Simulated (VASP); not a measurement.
**Mg: single point with LDA**

Crystal: Mg.

```
Mg
1.0
    -1.81708    1.81708    1.77276
     1.81708   -1.81708    1.77276
     1.81708    1.81708   -1.77276
Mg
1
Cartesian
  0.0000 0.0000 0.0000
```

This cell differs from its parent crystal: strain +0.025 along x and y, +0.000 along z.

* Program: VASP 6.6.1
* Task: single point
* Functional: LDA
* Potentials or basis: VASP PAW LDA potentials, release 64 (Mg)
* Cutoff: 520 eV
* k mesh: 18 × 18 × 18
* Occupations: gaussian, width 0.15 eV
* Spin: no spin polarisation
* Dipole correction: no
* Further INCAR settings: ALGO = Normal; EDIFF = 1e-06; NBANDS = 7

```yaml
Pressure: -3.0 GPa
Band_gap_on_the_k_mesh: zero (bands 1 and 2 overlap by 4.64 eV)
```

Levels at points of the mesh, in eV from the Fermi level:
| k point | band 1 | band 2 | band 3 | band 4 | band 5 |
| --- | --- | --- | --- | --- | --- |
| (0.00, 0.00, 0.00) | -6.86 | 12.48 | 12.96 | 12.96 | 14.43 |
| (0.50, 0.00, 0.00) | -1.40 | -0.90 | 8.41 | 8.90 | 9.88 |
| (0.50, 0.50, 0.00) | -1.50 | -1.08 | 8.83 | 9.29 | 10.35 |
| (0.50, 0.50, 0.50) | 3.56 | 3.56 | 3.95 | 4.12 | 4.15 |

It took 29 s on 1 thread of Intel Xeon 8481C (shared host), peak memory 0.19 GiB.

Caveat: the cell differs from its parent crystal (strain +0.025 along x and y, +0.000 along z).
